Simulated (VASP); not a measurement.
# CdSe (F-43m) in VASP: single point with HSE06

Aim: the single point of CdSe with HSE06.

All numbers are computed with VASP 6.6.1; they aren't measurements. Logs are shortened: lines on timing, memory, paths and dates and some standing lists are left out, and cuts for length are marked.

### 1 The cell of the first run

Symmetry: F-43m, No. 216, cubic system. The conventional cell has a = 6.136 Å, b = 6.136 Å, c = 6.136 Å, α = 90.00°, β = 90.00°, γ = 90.00°. Within 3.5 Å of Cd (site symmetry -43m) lie 4 Se at 2.66 Å. Se (site symmetry -43m) has 4 Cd at 2.66 Å within 3.5 Å.

### 2 Single point, HSE06

Input file POSCAR:

```
CdSe
1.0
    0.0000000000      3.0678016992      3.0678016992
    3.0678016992      0.0000000000      3.0678016992
    3.0678016992      3.0678016992      0.0000000000
Cd Se
1 1
Direct
    0.0000000000      0.0000000000      0.0000000000
    0.7500000000      0.7500000000      0.7500000000
```

Input file INCAR.step1:

```
SYSTEM = CdSe
PREC = Accurate ; ENCUT = 520
EDIFF = 1E-5 ; ISMEAR = 0
SIGMA = 0.01 ; LREAL = .FALSE.
LASPH = .TRUE. ; NELM = 60
ALGO = Normal ; ISIF = 2
LWAVE = .TRUE. ; GGA = PE
NBANDS = 16
```

Input file INCAR.step2:

```
SYSTEM = CdSe
PREC = Accurate ; ENCUT = 520
EDIFF = 1E-7 ; ISMEAR = 0
SIGMA = 0.01 ; LREAL = .FALSE.
LASPH = .TRUE. ; NELM = 60
ALGO = Normal ; ISIF = 2
LWAVE = .FALSE. ; LCHARG = .TRUE.
GGA = PE ; LHFCALC = .TRUE.
HFSCREEN = 0.2079 ; PRECFOCK = Normal
LELF = .TRUE. ; LVHAR = .TRUE.
ISTART = 1 ; NBANDS = 16
```

Input file KPOINTS:

```
Automatic mesh
0
G
  6 6 6
  0 0 0
```

Potentials or basis: VASP PAW PBE potentials, release 64 (Cd, Se).

The run is started by

```
> cat potpaw_PBE.64/Cd/POTCAR potpaw_PBE.64/Se/POTCAR > POTCAR
> cp INCAR.step1 INCAR
> mpirun -np 1 vasp_std > vasp.out
> cp INCAR.step2 INCAR
> mpirun -np 1 vasp_std > vasp.out
```

OUTCAR:

```text
SYSTEM = CdSe
   PREC = Accurate
   ENCUT = 520
   EDIFF = 1E-7
   ISMEAR = 0
   LREAL = .FALSE.
   LASPH = .TRUE.
   NELM = 60
   ISIF = 2
   GGA = PE
   LHFCALC = .TRUE.
   HFSCREEN = 0.2079
   PRECFOCK = Normal
   ISTART = 1

 ion  position               nearest neighbor table
   1  0.000  0.000  0.000-   2 2.66   2 2.66   2 2.66   2 2.66
   2  0.750  0.750  0.750-   1 2.66   1 2.66   1 2.66   1 2.66

  LATTYP: Found a face centered cubic cell.
 ALAT       =     6.1356033984

  Lattice vectors:

 A1 = (   0.0000000000,   3.0678016992,   3.0678016992)
 A2 = (   3.0678016992,   0.0000000000,   3.0678016992)
 A3 = (   3.0678016992,   3.0678016992,   0.0000000000)

Analysis of symmetry for initial positions (statically):
=====================================================================
 Subroutine PRICEL returns:
 Original cell was already a primitive cell.

 Routine SETGRP: Setting up the symmetry group for a
 face centered cubic supercell.

 Subroutine GETGRP returns: Found 24 space group operations
 (whereof 24 operations were pure point group operations)
 out of a pool of 48 trial point group operations.

The static configuration has the point symmetry T_d .

Analysis of symmetry for dynamics (positions and initial velocities):
=====================================================================
 Subroutine PRICEL returns:
 Original cell was already a primitive cell.

 Routine SETGRP: Setting up the symmetry group for a
 face centered cubic supercell.

 Subroutine GETGRP returns: Found 24 space group operations
 (whereof 24 operations were pure point group operations)
 out of a pool of 48 trial point group operations.

The dynamic configuration has the point symmetry T_d .

 Subroutine INISYM returns: Found 24 space group operations
 (whereof 24 operations are pure point group operations),
 and found     1 'primitive' translations

----------------------------------------------------------------------------------------

                                     Primitive cell

  volume of cell :      57.7447

  direct lattice vectors                    reciprocal lattice vectors
     0.000000000  3.067801699  3.067801699    -0.162983155  0.162983155  0.162983155
     3.067801699  0.000000000  3.067801699     0.162983155 -0.162983155  0.162983155
     3.067801699  3.067801699  0.000000000     0.162983155  0.162983155 -0.162983155

  length of vectors
     4.338526770  4.338526770  4.338526770     0.282295105  0.282295105  0.282295105

  position of ions in fractional coordinates (direct lattice)
     0.000000000  0.000000000  0.000000000
     0.750000000  0.750000000  0.750000000

  ion indices of the primitive-cell ions
   primitive index   ion index
                 1           1
                 2           2

----------------------------------------------------------------------------------------

 KPOINTS: Automatic mesh

Automatic generation of k-mesh.
 Grid dimensions read from file:
 generate k-points for:    6    6    6

 Generating k-lattice:

  Cartesian coordinates                     Fractional coordinates (reciprocal lattice)
    -0.027163859  0.027163859  0.027163859     0.166666667  0.000000000  0.000000000
     0.027163859 -0.027163859  0.027163859     0.000000000  0.166666667  0.000000000
     0.027163859  0.027163859 -0.027163859     0.000000000  0.000000000  0.166666667

  Length of vectors
     0.047049184  0.047049184  0.047049184

  Shift w.r.t. Gamma in fractional coordinates (k-lattice)
     0.000000000  0.000000000  0.000000000

 Subroutine IBZKPT returns following result:
 ===========================================

 Found     16 irreducible k-points:

 Following reciprocal coordinates:
            Coordinates               Weight
  0.000000  0.000000  0.000000      1.000000
  0.166667  0.000000  0.000000      8.000000
  0.333333  0.000000  0.000000      8.000000
  0.500000  0.000000  0.000000      4.000000
  0.166667  0.166667  0.000000      6.000000
  0.333333  0.166667  0.000000     24.000000
[... 8 lines left out ...]
 -0.333333  0.333333  0.166667     24.000000
 -0.333333  0.500000  0.166667     12.000000
   k-points           NKPTS =     16   k-points in BZ     NKDIM =    216   number of bands    NBANDS=     16
   number of dos      NEDOS =    301   number of ions     NIONS =      2
   total plane-waves  NPLWV =  32768
   dimension x,y,z NGX =    32 NGY =   32 NGZ =   32
   dimension x,y,z NGXF=    64 NGYF=   64 NGZF=   64
   ions per type =               1   1
   NGX,Y,Z   is equivalent  to a cutoff of  12.26, 12.26, 12.26 a.u.
   NGXF,Y,Z  is equivalent  to a cutoff of  24.52, 24.52, 24.52 a.u.
 SYSTEM =  CdSe
   PREC   = accura    normal or accurate (medium, high low for compatibility)
   ISTART =      1    job   : 0-new  1-cont  2-samecut
   ICHARG =      0    charge: 1-file 2-atom 10-const
   ISPIN  =      1    spin polarized calculation?
   LNONCOLLINEAR =      F non collinear calculations
   LSORBIT =      F    spin-orbit coupling
   LASPH  =      T    aspherical Exc in radial PAW
   ENCUT  =  520.0 eV  38.22 Ry    6.18 a.u.   8.07  8.07  8.07*2*pi/ulx,y,z
   NELM   =     60;   NELMIN=  2; NELMDL=  0     # of ELM steps
   EDIFF  = 0.1E-06   stopping-criterion for ELM
   LREAL  =      F    real-space projection
   EDIFFG = 0.1E-05   stopping-criterion for IOM
   NSW    =      0    number of steps for IOM
   IBRION =     -1    ionic relax: 0-MD 1-quasi-New 2-CG
   NFREE  =      0    steps in history (QN), initial steepest desc. (CG)
   ISIF   =      2    stress and relaxation
   ISYM   =      3    0-nonsym 1-usesym 2-fastsym
   POTIM  = 0.5000    time-step for ionic-motion
   TEBEG  =    0.0;   TEEND  =   0.0 temperature during run
   PSTRESS=    0.0 pullay stress
   NELECT =      18.0000    total number of electrons
   NUPDOWN=      -1.0000    fix difference up-down
   EMIN   =  10.00;   EMAX   =-10.00  energy-range for DOS
   EFERMI =   0.00;   METHOD = LEGACY
   ISMEAR =     0;   SIGMA  =   0.01  broadening in eV -4-tet -1-fermi 0-gaus
   EFERMI_NEDOS =   21; number of points for ismear=-14 and -15
   IALGO  =     38    algorithm
   IMIX   =      1    mixing-type and parameters
     AMIX     =   0.40;   BMIX     =  1.00
     AMIX_MAG =   1.60;   BMIX_MAG =  1.00
  volume/ion in A,a.u.               =      28.87       194.84
  Fermi-wavevector in a.u.,A,eV,Ry     =   1.110014  2.097622 16.764155  1.232131
  Thomas-Fermi vector in A             =   2.246560
   LORBIT       =      0    0 simple, 1 ext, 2 COOP (PROOUT), +10 PAW based schemes
   GGA     = PE    functional components
   LHFCALC =     T    Hartree Fock is set to
   PRECFOCK=normal    Normal, Fast or Accurate (Low or Medium for compatibility)
   ENCUT4O =  -1.0   cutoff for four orbital integrals eV
   NKREDX  =     1    reduce k-point grid by
   NKREDY  =     1    reduce k-point grid by
   NKREDZ  =     1    reduce k-point grid by
   AEXX    =    0.2500 exact exchange contribution
   HFSCREEN=    0.2079 screening length (either q_TF or 0.3 A-1)
   HFSCREENC=   0.2079 screening length for correlation (either q_TF or 0.3 A-1)
   ENCUTFOCK=  -1.0 apply spherical cutoff to Coloumb kernel
   IVDW    =     0    specifies the selected vdW correction
   LEPSILON=     F    determine dielectric tensor
   LRPA    =     F    only Hartree local field effects (RPA)
 non-spin polarized calculation
 Gauss-broadening in eV      SIGMA  =   0.01
  energy-cutoff  :      520.00
  volume of cell :       57.74
 maximum number of plane-waves:      1588
  NGX = 28; NGY = 28; NGZ = 28

 number of electron      18.0000008 magnetization

 Free energy of the ion-electron system (eV)
  ---------------------------------------------------
  ext. energy  EPLUGINS =         0.00000000
  ---------------------------------------------------
  free energy    TOTEN  =        -6.84682839 eV

  energy without entropy =       -6.84682839  energy(sigma->0) =       -6.84682839

 E-fermi :   0.2750     XC(G=0):  -7.2971

 val. band max:        0.1440709305   @ k =   0.0000   0.0000   0.0000
 cond. band min:       1.6299671457   @ k =   0.0000   0.0000   0.0000
 fundamental gap:      1.4858962152
 Fermi energy:         0.2750057775

 k-point     1 :       0.0000    0.0000    0.0000
  band No.  band energies     occupation
      1     -13.4058      2.00000
      2      -8.9131      2.00000
      3      -8.9131      2.00000
      4      -8.9131      2.00000
      5      -8.5647      2.00000
      6      -8.5647      2.00000
[... 8 lines left out ...]
     15      12.3256      0.00000
     16      12.3256      0.00000

 k-point     2 :       0.1667    0.0000    0.0000
  band No.  band energies     occupation
      1     -13.3109      2.00000
      2      -8.8867      2.00000
      3      -8.8867      2.00000
      4      -8.8165      2.00000
      5      -8.5655      2.00000
      6      -8.5655      2.00000
[... 8 lines left out ...]
     15      11.3039      0.00000
     16      11.7210      0.00000

 k-point     3 :       0.3333    0.0000    0.0000
  band No.  band energies     occupation
      1     -13.1202      2.00000
      2      -8.8422      2.00000
      3      -8.8422      2.00000
      4      -8.5567      2.00000
      5      -8.5567      2.00000
      6      -8.5092      2.00000
[... 8 lines left out ...]
     15      11.7781      0.00000
     16      11.7781      0.00000

 k-point     4 :       0.5000    0.0000    0.0000
  band No.  band energies     occupation
      1     -13.0253      2.00000
      2      -8.8257      2.00000
      3      -8.8257      2.00000
      4      -8.5455      2.00000
      5      -8.5455      2.00000
      6      -8.2513      2.00000
[... 8 lines left out ...]
     15      13.4585      0.00000
     16      13.4585      0.00000

 k-point     5 :       0.1667    0.1667    0.0000
  band No.  band energies     occupation
      1     -13.2796      2.00000
      2      -8.8596      2.00000
      3      -8.8596      2.00000
      4      -8.8232      2.00000
      5      -8.5788      2.00000
      6      -8.5520      2.00000
[... 8 lines left out ...]
     15      12.5788      0.00000
     16      13.0130      0.00000

 k-point     6 :       0.3333    0.1667    0.0000
  band No.  band energies     occupation
      1     -13.1218      2.00000
      2      -8.8261      2.00000
      3      -8.8082      2.00000
      4      -8.6482      2.00000
      5      -8.5412      2.00000
      6      -8.5212      2.00000
[... 8 lines left out ...]
     15      12.7598      0.00000
     16      13.0267      0.00000
[... 115 lines left out ...]
 k-point    13 :       0.5000    0.5000    0.0000
  band No.  band energies     occupation
      1     -12.9073      2.00000
      2      -8.7138      2.00000
      3      -8.6779      2.00000
      4      -8.6779      2.00000
      5      -8.5137      2.00000
      6      -8.1684      2.00000
[... 8 lines left out ...]
     15      13.7346      0.00000
     16      14.6671      0.00000

 k-point    14 :       0.5000    0.3333    0.1667
  band No.  band energies     occupation
      1     -12.9983      2.00000
      2      -8.7793      2.00000
      3      -8.7682      2.00000
      4      -8.6216      2.00000
      5      -8.5417      2.00000
      6      -8.2929      2.00000
[... 8 lines left out ...]
     15      13.4233      0.00000
     16      14.4467      0.00000

 k-point    15 :      -0.3333    0.3333    0.1667
  band No.  band energies     occupation
      1     -12.9377      2.00000
      2      -8.7704      2.00000
      3      -8.7462      2.00000
      4      -8.5945      2.00000
      5      -8.5547      2.00000
      6      -8.1125      2.00000
[... 8 lines left out ...]
     15      13.1410      0.00000
     16      14.3578      0.00000

 k-point    16 :      -0.3333    0.5000    0.1667
  band No.  band energies     occupation
      1     -12.9082      2.00000
      2      -8.7308      2.00000
      3      -8.7272      2.00000
      4      -8.6243      2.00000
      5      -8.5402      2.00000
      6      -8.0834      2.00000
[... 8 lines left out ...]
     15      14.0757      0.00000
     16      14.3000      0.00000

------------------------ aborting loop because EDIFF is reached ----------------------------------------

  FORCE on cell =-STRESS in cart. coord.  units (eV):
  Direction    XX          YY          ZZ          XY          YZ          ZX
  --------------------------------------------------------------------------------------
  -------------------------------------------------------------------------------------
  Total        0.1403605      0.1403605      0.1403605      0.0000000      0.0000000      0.0000000
  in kB        3.8944280      3.8944280      3.8944280      0.0000000      0.0000000      0.0000000
  external PRESSURE =       3.8944280 kB  Pullay stress =       0.0000000 kB

 VOLUME and BASIS-vectors are now :
 -----------------------------------------------------------------------------
  energy-cutoff  :      520.00
  volume of cell :       57.74
      direct lattice vectors                 reciprocal lattice vectors
     0.000000000  3.067801699  3.067801699    -0.162983155  0.162983155  0.162983155
     3.067801699  0.000000000  3.067801699     0.162983155 -0.162983155  0.162983155
     3.067801699  3.067801699  0.000000000     0.162983155  0.162983155 -0.162983155

 POSITION                                       TOTAL-FORCE (eV/Angst)
 -----------------------------------------------------------------------------------
      0.00000      0.00000      0.00000         0.000000      0.000000      0.000000
      4.60170      4.60170      4.60170        -0.000000     -0.000000     -0.000000
 -----------------------------------------------------------------------------------
    total drift:                               -0.000016     -0.000017     -0.000011

  FREE ENERGIE OF THE ION-ELECTRON SYSTEM (eV)
  ---------------------------------------------------
  free  energy   TOTEN  =        -6.8468283945 eV

  energy  without entropy=       -6.8468283945  energy(sigma->0) =       -6.84682839
```

Wall time 74 min (1 thread of Oxide Virtual Turin-like, shared host); peak memory 0.28 GiB.

What came out:

| Quantity | Value |
| --- | --- |
| Free energy | -6.8468 eV |
| Pressure | 0.4 GPa |
| Band gap on the k mesh | 1.49 eV |

Levels at points of the mesh, in eV from the valence-band top:
| k point | band 7 | band 8 | band 9 | band 10 | band 11 | band 12 |
| --- | --- | --- | --- | --- | --- | --- |
| (0.00, 0.00, 0.00) | 0.00 | 0.00 | 0.00 | 1.49 | 6.98 | 6.98 |
| (0.50, 0.00, 0.00) | -4.51 | -0.76 | -0.76 | 3.34 | 7.46 | 7.46 |
| (0.50, 0.50, 0.00) | -4.22 | -1.89 | -1.89 | 4.00 | 4.72 | 10.20 |

Caveat: the PAW data sets were made with another functional, which shifts forces and pressure a little.
